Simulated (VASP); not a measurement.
# Cu (Fm-3m) in VASP: relaxation of cell and atoms with PBE

Aim: the relaxation of cell and atoms of Cu with PBE.

Everything below comes from runs of VASP 6.6.1. Logs are shortened: lines on timing, memory, paths and dates and some standing lists are left out, and cuts for length are marked.

## (1) The cell of the first run

The structure is cubic, space group Fm-3m (No. 225). Conventional cell: a = 3.629 Å, b = 3.629 Å, c = 3.629 Å, α = 90.00°, β = 90.00°, γ = 90.00°. Within 3.4 Å of Cu (site symmetry m-3m) lie 12 Cu at 2.57 Å.

## (2) Relaxation of cell and atoms, PBE

The input, INCAR:

```
SYSTEM = Cu
PREC = Accurate
ENCUT = 600
EDIFF = 1E-7
ISMEAR = -1
SIGMA = 0.15
LREAL = .False.
LASPH = .True.
NELM = 120
ALGO = Normal
ISIF = 3
LWAVE = .False.
LCHARG = .False.
GGA = PE
IBRION = 2
NSW = 80
EDIFFG = -0.001
GGA_COMPAT = .False.
NELMIN = 4
```

The input, KPOINTS:

```
Automatic mesh
0
Gamma
  20 20 20
  0 0 0
```

The input, POSCAR:

```
Cu
1.0
    0.0000000000      1.8145355379      1.8145355379
    1.8145355379      0.0000000000      1.8145355379
    1.8145355379      1.8145355379      0.0000000000
Cu
1
Direct
    0.0000000000      0.0000000000      0.0000000000
```

Potentials or basis: VASP PAW PBE potentials, release 64 (Cu).

The run is started by

```
cat potpaw_PBE.64/Cu/POTCAR > POTCAR
mpirun -np 1 vasp_std > vasp.out
```

OUTCAR:

```text
SYSTEM = Cu
   PREC = Accurate
   ENCUT = 600
   EDIFF = 1E-7
   ISMEAR = -1
   LREAL = .False.
   LASPH = .True.
   NELM = 120
   ISIF = 3
   GGA = PE
   IBRION = 2
   NSW = 80
   EDIFFG = -0.001
   NELMIN = 4

 ion  position               nearest neighbor table
   1  0.000  0.000  0.000-

  LATTYP: Found a face centered cubic cell.
 ALAT       =     3.6290710758

  Lattice vectors:

 A1 = (   0.0000000000,   1.8145355379,   1.8145355379)
 A2 = (   1.8145355379,   0.0000000000,   1.8145355379)
 A3 = (   1.8145355379,   1.8145355379,   0.0000000000)

Analysis of symmetry for initial positions (statically):
=====================================================================
 Subroutine PRICEL returns:
 Original cell was already a primitive cell.

 Routine SETGRP: Setting up the symmetry group for a
 face centered cubic supercell.

 Subroutine GETGRP returns: Found 48 space group operations
 (whereof 48 operations were pure point group operations)
 out of a pool of 48 trial point group operations.

The static configuration has the point symmetry O_h .

Analysis of symmetry for dynamics (positions and initial velocities):
=====================================================================
 Subroutine PRICEL returns:
 Original cell was already a primitive cell.

 Routine SETGRP: Setting up the symmetry group for a
 face centered cubic supercell.

 Subroutine GETGRP returns: Found 48 space group operations
 (whereof 48 operations were pure point group operations)
 out of a pool of 48 trial point group operations.

The dynamic configuration has the point symmetry O_h .

 Subroutine INISYM returns: Found 48 space group operations
 (whereof 48 operations are pure point group operations),
 and found     1 'primitive' translations

----------------------------------------------------------------------------------------

                                     Primitive cell

  volume of cell :      11.9489

  direct lattice vectors                    reciprocal lattice vectors
     0.000000000  1.814535538  1.814535538    -0.275552608  0.275552608  0.275552608
     1.814535538  0.000000000  1.814535538     0.275552608 -0.275552608  0.275552608
     1.814535538  1.814535538  0.000000000     0.275552608  0.275552608 -0.275552608

  length of vectors
     2.566140767  2.566140767  2.566140767     0.477271117  0.477271117  0.477271117

  position of ions in fractional coordinates (direct lattice)
     0.000000000  0.000000000  0.000000000

  ion indices of the primitive-cell ions
   primitive index   ion index
                 1           1

----------------------------------------------------------------------------------------

 KPOINTS: Automatic mesh

Automatic generation of k-mesh.
 Grid dimensions read from file:
 generate k-points for:   20   20   20

 Generating k-lattice:

  Cartesian coordinates                     Fractional coordinates (reciprocal lattice)
    -0.013777630  0.013777630  0.013777630     0.050000000  0.000000000  0.000000000
     0.013777630 -0.013777630  0.013777630     0.000000000  0.050000000  0.000000000
     0.013777630  0.013777630 -0.013777630     0.000000000  0.000000000  0.050000000

  Length of vectors
     0.023863556  0.023863556  0.023863556

  Shift w.r.t. Gamma in fractional coordinates (k-lattice)
     0.000000000  0.000000000  0.000000000

 Subroutine IBZKPT returns following result:
 ===========================================

 Found    256 irreducible k-points:

 Following reciprocal coordinates:
            Coordinates               Weight
  0.000000  0.000000  0.000000      1.000000
  0.050000  0.000000  0.000000      8.000000
  0.100000  0.000000  0.000000      8.000000
  0.150000  0.000000  0.000000      8.000000
  0.200000  0.000000  0.000000      8.000000
  0.250000  0.000000  0.000000      8.000000
[... 16 lines left out ...]
 -0.400000  0.050000  0.000000     24.000000
 -0.350000  0.050000  0.000000     24.000000
 [... further k-points ...]
   k-points           NKPTS =    256   k-points in BZ     NKDIM =    256   number of bands    NBANDS=      9
   number of dos      NEDOS =    301   number of ions     NIONS =      1
   total plane-waves  NPLWV =  13824
   dimension x,y,z NGX =    24 NGY =   24 NGZ =   24
   dimension x,y,z NGXF=    48 NGYF=   48 NGZF=   48
   ions per type =               1
   NGX,Y,Z   is equivalent  to a cutoff of  15.55, 15.55, 15.55 a.u.
   NGXF,Y,Z  is equivalent  to a cutoff of  31.10, 31.10, 31.10 a.u.
 SYSTEM =  Cu
   PREC   = accura    normal or accurate (medium, high low for compatibility)
   ISTART =      0    job   : 0-new  1-cont  2-samecut
   ICHARG =      2    charge: 1-file 2-atom 10-const
   ISPIN  =      1    spin polarized calculation?
   LNONCOLLINEAR =      F non collinear calculations
   LSORBIT =      F    spin-orbit coupling
   LASPH  =      T    aspherical Exc in radial PAW
   ENCUT  =  600.0 eV  44.10 Ry    6.64 a.u.   5.13  5.13  5.13*2*pi/ulx,y,z
   NELM   =    120;   NELMIN=  4; NELMDL= -5     # of ELM steps
   EDIFF  = 0.1E-06   stopping-criterion for ELM
   LREAL  =      F    real-space projection
   EDIFFG = -.1E-02   stopping-criterion for IOM
   NSW    =     80    number of steps for IOM
   IBRION =      2    ionic relax: 0-MD 1-quasi-New 2-CG
   NFREE  =      1    steps in history (QN), initial steepest desc. (CG)
   ISIF   =      3    stress and relaxation
   ISYM   =      2    0-nonsym 1-usesym 2-fastsym
   POTIM  = 0.5000    time-step for ionic-motion
   TEBEG  =    0.0;   TEEND  =   0.0 temperature during run
   PSTRESS=    0.0 pullay stress
   NELECT =      11.0000    total number of electrons
   NUPDOWN=      -1.0000    fix difference up-down
   EMIN   =  10.00;   EMAX   =-10.00  energy-range for DOS
   EFERMI =   0.00;   METHOD = LEGACY
   ISMEAR =    -1;   SIGMA  =   0.15  broadening in eV -4-tet -1-fermi 0-gaus
   EFERMI_NEDOS =   21; number of points for ismear=-14 and -15
   IALGO  =     38    algorithm
   IMIX   =      4    mixing-type and parameters
     AMIX     =   0.40;   BMIX     =  1.00
     AMIX_MAG =   1.60;   BMIX_MAG =  1.00
  volume/ion in A,a.u.               =      11.95        80.63
  Fermi-wavevector in a.u.,A,eV,Ry     =   1.592564  3.009510 34.507917  2.536260
  Thomas-Fermi vector in A             =   2.690930
   LORBIT       =      0    0 simple, 1 ext, 2 COOP (PROOUT), +10 PAW based schemes
   GGA     = PE    functional components
   LHFCALC =     F    Hartree Fock is set to
   AEXX    =    0.0000 exact exchange contribution
   IVDW    =     0    specifies the selected vdW correction
   LEPSILON=     F    determine dielectric tensor
   LRPA    =     F    only Hartree local field effects (RPA)
 conjugate gradient relaxation of ions
 non-spin polarized calculation
  energy-cutoff  :      600.00
  volume of cell :       11.95
 maximum number of plane-waves:       415
 NGX is ok and might be reduce to    24

--------------------------------------- Ionic step        1  -------------------------------------------

 number of electron      10.9999998 magnetization

 Free energy of the ion-electron system (eV)
  ---------------------------------------------------
  ext. energy  EPLUGINS =         0.00000000
  ---------------------------------------------------
  free energy    TOTEN  =        -3.73934120 eV

  energy without entropy =       -3.71753167  energy(sigma->0) =       -3.72843643

------------------------ aborting loop because EDIFF is reached ----------------------------------------

  FORCE on cell =-STRESS in cart. coord.  units (eV):
  Direction    XX          YY          ZZ          XY          YZ          ZX
  --------------------------------------------------------------------------------------
  -------------------------------------------------------------------------------------
  Total        0.0553257      0.0553257      0.0553257      0.0000000      0.0000000      0.0000000
  in kB        7.4184153      7.4184153      7.4184153      0.0000000      0.0000000      0.0000000
  external PRESSURE =       7.4184153 kB  Pullay stress =       0.0000000 kB
[... 90 lines left out ...]
  energy  without entropy=       -3.7176114140  energy(sigma->0) =       -3.72854691

--------------------------------------- Ionic step        4  -------------------------------------------

 number of electron      10.9999998 magnetization

 Free energy of the ion-electron system (eV)
  ---------------------------------------------------
  ext. energy  EPLUGINS =         0.00000000
  ---------------------------------------------------
  free energy    TOTEN  =        -3.73948233 eV

  energy without entropy =       -3.71760904  energy(sigma->0) =       -3.72854568

 E-fermi :   7.3868     XC(G=0): -12.6279

 val. band max:        7.3250996417   @ k =   0.5000   0.2500   0.1000
 cond. band min:       7.3904975642   @ k =   0.5000   0.3500   0.1500
 fundamental gap:      0.0653979225
 Fermi energy:         7.3868090285

 k-point     1 :       0.0000    0.0000    0.0000
  band No.  band energies     occupation
      1      -1.8463      2.00000
      2       4.3969      2.00000
      3       4.3969      2.00000
      4       4.3969      2.00000
      5       5.1970      2.00000
      6       5.1970      2.00000
      7      29.8336      0.00000
      8      32.3459      0.00000
      9      32.3459      0.00000
[... 265 lines left out ...]
 k-point    24 :      -0.3500    0.0500    0.0000
  band No.  band energies     occupation
      1       1.9313      2.00000
      2       4.4229      2.00000
      3       4.4616      2.00000
      4       4.6009      2.00000
      5       5.5047      1.99999
      6       5.7821      1.99995
      7      14.5557      0.00000
      8      26.9730      0.00000
      9      29.3741      0.00000

 [... further k-points ...]

------------------------ aborting loop because EDIFF is reached ----------------------------------------

  FORCE on cell =-STRESS in cart. coord.  units (eV):
  Direction    XX          YY          ZZ          XY          YZ          ZX
  --------------------------------------------------------------------------------------
  -------------------------------------------------------------------------------------
  Total       -0.0000135     -0.0000135     -0.0000135     -0.0000000      0.0000000     -0.0000000
  in kB       -0.0018015     -0.0018015     -0.0018015     -0.0000000      0.0000000     -0.0000000
  external PRESSURE =      -0.0018015 kB  Pullay stress =       0.0000000 kB
[... 16 lines left out ...]
  FREE ENERGIE OF THE ION-ELECTRON SYSTEM (eV)
  ---------------------------------------------------
  free  energy   TOTEN  =        -3.7394823290 eV

  energy  without entropy=       -3.7176090388  energy(sigma->0) =       -3.72854568

 reached required accuracy - stopping structural energy minimisation
```

Wall time 74 s (1 thread of Intel Xeon 8481C, shared host); peak memory 0.17 GiB.

What came out:

```yaml
Free_energy: -3.7395 eV
Relaxed_volume: 12.01 Å³/atom
Relaxed_cell: a = 2.571 Å, b = 2.571 Å, c = 2.571 Å, α = 60.00°, β = 60.00°, γ = 60.00°
Space_group_after_relaxing_to_0.1_Å: Fm-3m (No. 225)
Energy_gained_by_relaxing: 0.1 meV/atom
Ionic_steps: 4
Pressure_after_relaxing: 0.0 GPa
Band_gap_on_the_k_mesh: zero (an odd number of electrons rules out a gap without spin polarisation)
```

The path:
```tsv
step	energy change (eV)	largest force (eV/Å)	pressure (GPa)	volume (Å³)
1	0.0000	0.0000	0.74	11.95
2	-0.0001	0.0000	-0.37	12.04
3	-0.0001	0.0000	0.03	12.01
4	-0.0001	0.0000	0.00	12.01
```

Final structure:
```yaml
crystal:
  lattice:
    - [0.00000, 1.81779, 1.81779]
    - [1.81779, 0.00000, 1.81779]
    - [1.81779, 1.81779, 0.00000]
  atoms:
    - { symbol: Cu, position: [0.00000, 0.00000, 0.00000] }
```

The gap in the log of VASP goes by the Fermi energy; the results here count the filled bands.